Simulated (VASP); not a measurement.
Crystal: Mg3Zn2O.

```
Mg Zn O
1.0
     5.55274    0.00000    0.00000
    -2.77637    4.80882    0.00000
     0.00000    0.00000    3.17752
Mg Zn O
3 2 1
Direct
  0.50000 0.00000 0.50000
  0.50000 0.50000 0.50000
  0.00000 0.50000 0.50000
  0.33333 0.66667 0.00000
  0.66667 0.33333 0.00000
  0.00000 0.00000 0.00000
```

The cell was generated, and may not be a known phase.

| Property | Result |
| --- | --- |
| Program | VASP 6.6.1 |
| Task | relaxation of cell and atoms |
| Functional | PBE |
| Potentials or basis | VASP PAW PBE potentials, release 64 (Mg_sv, Zn, O) |
| Cutoff | 840 eV |
| k mesh | 6 × 6 × 6 |
| Occupations | gaussian, width 0.1 eV |
| Spin | no spin polarisation |

At the start: pressure 41.0 GPa; volume 14.14 Å³/atom.

Problem. Where does the relaxation end?

Solution. Over 10 steps the energy falls by 810.8 meV/atom and the volume is 20.25 Å³/atom (+43.2 %); space group P6/mmm (No. 191, to 0.1 Å) before and after.

The path:
```tsv
step	energy change (eV)	largest force (eV/Å)	pressure (GPa)	volume (Å³)
1	0.0000	0.0000	41.02	84.85
2	-4.4575	0.0000	-1.94	136.96
3	-4.4770	0.0000	-0.10	129.63
4	-4.4808	0.0000	-0.81	132.22
5	-4.5724	0.0000	-0.79	130.63
6	-4.8252	0.0000	-0.65	125.44
7	-4.4111	0.0000	0.23	113.43
8	-4.8618	0.0000	-0.60	123.08
9	-4.8636	0.0000	0.40	120.49
10	-4.8649	0.0000	-0.01	121.51
```

Final structure:
```yaml
crystal:
  lattice:
    - [5.72728, 0.00000, 0.00000]
    - [-2.86364, 4.95997, 0.00000]
    - [0.00000, 0.00000, 4.27735]
  atoms:
    - { symbol: Mg, position: [0.50000, 0.00000, 0.50000] }
    - { symbol: Mg, position: [0.50000, 0.50000, 0.50000] }
    - { symbol: Mg, position: [0.00000, 0.50000, 0.50000] }
    - { symbol: Zn, position: [0.33333, 0.66667, 0.00000] }
    - { symbol: Zn, position: [0.66667, 0.33333, 0.00000] }
    - { symbol: O, position: [0.00000, 0.00000, 0.00000] }
```

Caveat: the volume moved by over 15 % at a fixed basis, so the end points are rough.

Time and hardware: the PBE cell relaxation behind this (6 atoms in its input) took 20 min of wall time on one MPI rank of AMD EPYC 9R45 (Zen 5). Launch command: `mpirun -np 1 vasp_std > vasp.out`. The host was shared with other jobs, which can slow a run.
